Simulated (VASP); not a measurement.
A run of VASP 6.6.1 is set up as follows.

The input POSCAR:

```
YN
1.0
    0.0000000000      2.4423574471      2.4423574471
    2.4423574471      0.0000000000      2.4423574471
    2.4423574471      2.4423574471      0.0000000000
Y N
1 1
Direct
    0.0000000000      0.0000000000      0.0000000000
    0.5000000000      0.5000000000      0.5000000000
```

INCAR.step1

```
PREC = Accurate
ENCUT = 660
ISMEAR = -1
SIGMA = 0.03
LREAL = False
LASPH = True
NELM = 120
NBANDS = 15
GGA = PE
ALGO = Normal
EDIFF = 1E-5
LWAVE = True
LCHARG = False
GGA_COMPAT = False
```

INCAR.step2

```
PREC = Accurate
ENCUT = 660
EDIFF = 1E-6
ISMEAR = -1
SIGMA = 0.03
LREAL = False
LASPH = True
NELM = 120
ALGO = Normal
ISIF = 2
LWAVE = False
LCHARG = True
METAGGA = R2SCAN
LMIXTAU = True
LUSE_VDW = True
IVDW_NL = 2
BPARAM = 11.95
CPARAM = 0.0093
LELF = True
LVHAR = True
NBANDS = 15
ISTART = 1
GGA_COMPAT = False
```

The input KPOINTS:

```
regular mesh
0
Gamma
  8 8 8
```

Potentials or basis: VASP PAW PBE potentials, release 64 (Y_sv, N).

The run is started by

```sh
$ cat potpaw_PBE.64/Y_sv/POTCAR potpaw_PBE.64/N/POTCAR > POTCAR
$ cp INCAR.step1 INCAR
$ mpirun -np 1 vasp_std > vasp.out
$ cp INCAR.step2 INCAR
$ mpirun -np 1 vasp_std > vasp.out
```

Problem. Estimate the band gap on the k mesh.

Solution. 0.56 eV (least direct gap 0.96 eV).

Problem. Estimate the pressure.

Solution. 0.4 GPa.

Caveat: the structure was generated, so it needn't be the stable form of YN; semilocal functionals underestimate gaps, and a narrow one can read as zero; the PAW data sets were made with another functional, which shifts forces and pressure a little. A k mesh can miss the band edges.

Run time: the VASP run behind this (2 atoms in its input) took 2.4 min on one MPI rank of Intel Xeon Platinum 8259CL (Skylake/Cascade Lake). The host was shared with other jobs.
